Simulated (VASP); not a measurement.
Set up this calculation in VASP 6.6.1, as the native input.

| Property | Result |
| --- | --- |
| Task | single point |
| Functional | PBEsol |
| Potentials or basis | VASP PAW PBE potentials, release 64 (Ga_d, P, As) |
| Cutoff | 520 eV |
| k mesh | 1 × 1 × 1, shifted |
| Occupations | fermi-dirac, width 0.05 eV |
| Spin | no spin polarisation |
| Dipole correction | no |
| Further INCAR settings | LREAL = Auto; ALGO = Normal; EDIFF = 1e-06; NBANDS = 486; ISYM = 0 |

The structure of Ga16As5P11 lies in POSCAR:

```
Ga16As5P11
1.0
   11.6449650000      0.0000000000      0.0000000000
   -0.0000020000     13.4464490000      0.0000000000
    0.0000000000      0.0000000000     12.7895290000
Ga P As
48 33 15
Direct
    0.9990150000      0.1677800000      0.9988080000
    0.0006330000      0.1658130000      0.4991050000
    0.3296110000      0.1668050000      0.0001360000
    0.3318800000      0.1676980000      0.5022500000
    0.1669490000      0.4175990000      0.0020750000
    0.1668750000      0.4155870000      0.5002170000
    0.9984270000      0.6657090000      0.0006670000
    0.9988380000      0.6656560000      0.5010990000
    0.6656460000      0.1676730000      0.9990120000
    0.6665310000      0.1672310000      0.5001660000
    0.5001800000      0.4159030000      0.0024540000
    0.4987760000      0.4150880000      0.4999840000
    0.3335800000      0.6668340000      0.0008560000
    0.3344910000      0.6684880000      0.5000830000
    0.1669160000      0.9187340000      0.9988840000
    0.1675390000      0.9165320000      0.4990570000
    0.8325020000      0.4140420000      0.9971320000
    0.8313470000      0.4148600000      0.4994980000
    0.6669790000      0.6658320000      0.9997890000
    0.6669770000      0.6634720000      0.5012020000
    0.5015380000      0.9158440000      0.9980340000
    0.5012290000      0.9148060000      0.5013140000
    0.8345560000      0.9179250000      0.9998780000
    0.8362770000      0.9162610000      0.5014850000
    0.1654230000      0.0828160000      0.2504350000
    0.1663800000      0.0843410000      0.7499400000
    0.0022090000      0.3299760000      0.2489620000
    0.0021960000      0.3350490000      0.7475990000
    0.4993290000      0.0836490000      0.2510600000
    0.5027110000      0.0848450000      0.7523060000
    0.3363160000      0.3338710000      0.2500180000
    0.3327630000      0.3337020000      0.7510060000
    0.1632970000      0.5827280000      0.2523390000
    0.1669100000      0.5822740000      0.7506630000
    0.0013740000      0.8346980000      0.2525830000
    0.9999190000      0.8309090000      0.7525410000
    0.8316270000      0.0850600000      0.2496040000
    0.8338690000      0.0812970000      0.7495350000
    0.6667190000      0.3331350000      0.2496140000
    0.6666220000      0.3328570000      0.7497880000
    0.5010950000      0.5833600000      0.2504220000
    0.5017530000      0.5810410000      0.7493770000
    0.3320120000      0.8319830000      0.2497080000
    0.3329570000      0.8329600000      0.7503440000
    0.8323120000      0.5864550000      0.2502880000
    0.8327370000      0.5825670000      0.7492960000
    0.6681000000      0.8320660000      0.2513520000
    0.6655710000      0.8376740000      0.7500760000
    0.9961050000      0.1663490000      0.1867600000
    0.1695460000      0.4184230000      0.6902830000
    0.9983840000      0.6671050000      0.1883650000
    0.9975790000      0.6665150000      0.6862020000
    0.6651000000      0.1649990000      0.1877040000
    0.4994740000      0.4156050000      0.1878380000
    0.4971020000      0.4173750000      0.6873100000
    0.3325140000      0.6673960000      0.1865780000
    0.8309450000      0.4129190000      0.6880250000
    0.6698500000      0.6650730000      0.1891330000
    0.6681020000      0.6702370000      0.6876400000
    0.5041240000      0.9164120000      0.1859260000
    0.8343150000      0.9158810000      0.1859460000
    0.8339380000      0.9146420000      0.6884750000
    0.1680150000      0.0812790000      0.4375150000
    0.1644050000      0.0820840000      0.9359910000
    0.0006670000      0.3322600000      0.4380670000
    0.9999580000      0.3325530000      0.9378590000
    0.3308140000      0.3303770000      0.4377560000
    0.3350730000      0.3327600000      0.9362370000
    0.1664770000      0.5830300000      0.4352070000
    0.9992440000      0.8344480000      0.9395170000
    0.8321330000      0.0826000000      0.4357670000
    0.8351380000      0.0856500000      0.9385040000
    0.6660490000      0.3347000000      0.4368120000
    0.6657850000      0.3347630000      0.9390730000
    0.4994930000      0.5838330000      0.4395910000
    0.4984830000      0.5858930000      0.9369880000
    0.3317360000      0.8339720000      0.4382100000
    0.3313420000      0.8342200000      0.9373780000
    0.8345080000      0.5845160000      0.4397830000
    0.8325470000      0.5855140000      0.9403830000
    0.6654380000      0.8356830000      0.9392210000
    0.9995780000      0.1670330000      0.6850470000
    0.3346340000      0.1667970000      0.1882900000
    0.3303250000      0.1654860000      0.6855040000
    0.1689520000      0.4149540000      0.1866580000
    0.6675210000      0.1651990000      0.6866440000
    0.3343940000      0.6671670000      0.6865060000
    0.1673000000      0.9174710000      0.1855640000
    0.1676360000      0.9181650000      0.6882530000
    0.8316950000      0.4163700000      0.1859300000
    0.5009190000      0.9155960000      0.6872490000
    0.5014140000      0.0849230000      0.4358810000
    0.5006380000      0.0821240000      0.9368810000
    0.1661330000      0.5830780000      0.9376010000
    0.0006750000      0.8335180000      0.4352710000
    0.6683490000      0.8339210000      0.4380320000
```

These files were run (other wordings do the same):

INCAR

```
  ALGO = Normal
  EDIFF = 1E-6
  ENCUT = 520
  GGA = PS
  ISIF = 2
  ISMEAR = -1
  ISYM = 0
  LASPH = T
  LCHARG = F
  LREAL = Auto
  LUSENCCL = F
  LWAVE = F
  NBANDS = 486
  NELM = 100
  PREC = Accurate
  SIGMA = 0.05
```

KPOINTS

```
Automatic mesh
0
Gamma
  1 1 1
  0.25 0.25 0.25
```

Potentials or basis: VASP PAW PBE potentials, release 64 (Ga_d, P, As).

Command:

```bash
$ cat potpaw_PBE.64/Ga_d/POTCAR potpaw_PBE.64/P/POTCAR potpaw_PBE.64/As/POTCAR > POTCAR
$ mpirun -np 1 vasp_std > vasp.out
```

It gave:

* Pressure: 0.2 GPa
* Largest force: 1.310 eV/Å
* Band gap on the k mesh: 1.50 eV

Caveat: the PAW data sets were made with another functional, which shifts forces and pressure a little; a shifted mesh leaves out Γ, where band edges can lie.

It took 7.6 min on 1 × NVIDIA H100 80GB with 1 thread of AMD EPYC 7R13 Processor (Zen 3), on a shared host, peak memory 3.6 GiB.
